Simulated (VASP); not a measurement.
Ta2SiN2:

```xyz
5
Lattice="3.5500 0.0000 0.0000 -1.7750 3.0744 0.0000 0.0000 0.0000 6.0400" Properties=species:S:1:pos:R:3 pbc="T T T"
Ta    0.0000    2.0496    1.6912
Ta    1.7750    1.0248    4.3488
Si    0.0000    0.0000    0.0000
N     0.0000    2.0496    3.8052
N     1.7750    1.0248    2.2348
```

```yaml
Program: VASP 6.6.1
Task: relaxation of cell and atoms
Functional: PBE
Potentials_or_basis: VASP PAW PBE potentials, release 64 (Ta_pv, Si, N)
Cutoff: 600 eV
k_mesh: 4 × 4 × 2
Occupations: gaussian, width 0.15 eV
Spin: no spin polarisation
```

At the start: pressure 3.3 GPa; volume 13.18 Å³/atom.

How do energy, volume and symmetry change on relaxing?

Over 7 steps the energy falls by 70.0 meV/atom and the volume is 13.57 Å³/atom (+2.9 %); space group P-3m1 (No. 164, to 0.1 Å) before and after.

Step by step:
```csv
step,energy change (eV),largest force (eV/Å),pressure (GPa),volume (Å³)
1,0.0000,0.8857,3.28,65.92
2,-0.3037,0.4747,-3.16,68.41
3,-0.3169,0.3244,-4.18,69.03
4,-0.2705,0.6265,8.45,65.94
5,-0.3413,0.3530,0.16,67.87
6,-0.3491,0.1250,0.07,67.85
7,-0.3502,0.0081,0.03,67.84
```

Final structure:
```
CELL_PARAMETERS angstrom
3.46505 0.00000 0.00000
-1.73252 3.00082 0.00000
0.00000 0.00000 6.52436
ATOMIC_POSITIONS crystal
Ta 0.33333 0.66667 0.29057
Ta 0.66667 0.33333 0.70943
Si 0.00000 0.00000 0.00000
N 0.33333 0.66667 0.62899
N 0.66667 0.33333 0.37101
```

Caveat: the k points lie up to 0.52 Å⁻¹ apart in the final cell.

The PBE cell relaxation behind this (5 atoms in its input) took 1.7 min (wall time) on one MPI rank of Intel Xeon (Emerald Rapids). The command was `mpirun -np 1 vasp_std > vasp.out`. The host was shared with other jobs.
